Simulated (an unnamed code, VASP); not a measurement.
**YRh2: VASP beside the unnamed code**

Contents of INCAR:

```
SYSTEM = YRh2
PREC     = Accurate       ! precision mode
ENCUT    = 500            ! plane-wave cutoff, eV
EDIFF    = 1E-6           ! SCF threshold, eV
ISMEAR   = -1             ! smearing method
SIGMA    = 0.05           ! smearing width, eV
LREAL    = .False.        ! projectors in reciprocal space
LASPH    = .True.         ! aspherical terms in the spheres
NELM     = 120            ! most SCF steps
ALGO     = Normal         ! electronic algorithm
ISIF     = 2              ! what is computed and relaxed
LWAVE    = .False.        ! write WAVECAR
LCHARG   = .True.         ! write CHGCAR
LELF     = .True.         ! ELF
LVHAR    = .True.       
NBANDS   = 50             ! bands
GGA_COMPAT= .False.
```

Contents of KPOINTS:

```
Automatic mesh
0
Gamma
  8 8 8
  0 0 0
```

File POSCAR:

```
YRh2
1.0
    0.0000000000      3.6908718891      3.6908718891
    3.6908718891      0.0000000000      3.6908718891
    3.6908718891      3.6908718891      0.0000000000
Y Rh
2 4
Direct
    0.0000000000      0.0000000000      0.0000000000
    0.2500000000      0.2500000000      0.2500000000
    0.6250000000      0.6250000000      0.6250000000
    0.1250000000      0.6250000000      0.6250000000
    0.6250000000      0.6250000000      0.1250000000
    0.6250000000      0.1250000000      0.6250000000
```

Input for the unnamed code:

```yaml
crystal:
  lattice:
    - [0.0, 3.6908718891, 3.6908718891]
    - [3.6908718891, 0.0, 3.6908718891]
    - [3.6908718891, 3.6908718891, 0.0]
  atoms:
    - { symbol: "Y", position: [0.0, 0.0, 0.0] }
    - { symbol: "Y", position: [0.25, 0.25, 0.25] }
    - { symbol: Rh, position: [0.625, 0.625, 0.625] }
    - { symbol: Rh, position: [0.125, 0.625, 0.625] }
    - { symbol: Rh, position: [0.625, 0.625, 0.125] }
    - { symbol: Rh, position: [0.625, 0.125, 0.625] }
kpoints:
  mp_grid: { grid: [8, 8, 8] }
scf:
  occupations: { method: fermi_dirac, width: 0.05 }
hamiltonian:
  xc: lda
  pseudopotentials: { kind: all_electron, lapw: { basis_error: 0.0005 } }
output:
  forces: true
  stress: true
  eigenvalues: true
```

Alike in both runs: task single point; functional LDA; k mesh 8 × 8 × 8; occupations fermi-dirac, width 0.05 eV; no spin polarisation.

```csv
,VASP,unnamed code
version,VASP 6.6.1,unnamed code
potentials or method,"VASP PAW LDA potentials, release 64 (Y_sv, Rh_pv), cutoff 500 eV","all-electron LAPW, scalar-relativistic"
```

The unnamed code gave:

- pressure (GPa): 0.0

**Question.** What did VASP give for the same quantities?

**Answer.** Pressure (GPa): 0.4.

LDA's correlation is that of Perdew and Zunger in VASP and of Perdew and Wang (1992) in the unnamed code. The unnamed code ran all-electron here, and VASP with PAW potentials.

Time and hardware:

|  | VASP | unnamed code |
| --- | --- | --- |
| wall time | not given | 78 s |
| run on | 1 core | 2 threads |
| processor | Intel Xeon Platinum 8488C (Sapphire Rapids) | Arm Neoverse V1 |
| launch command | `mpirun -np 1 vasp_std > vasp.out` | `dft run input.yaml --threads 2 --pin off --max-ram 5120MiB --backend cpu --events-out ev --progress --plain --runs-dir out` |

Each run was timed once on a shared host, so it is rough. A run may also have computed things that aren't shown. The unnamed code was a development build.
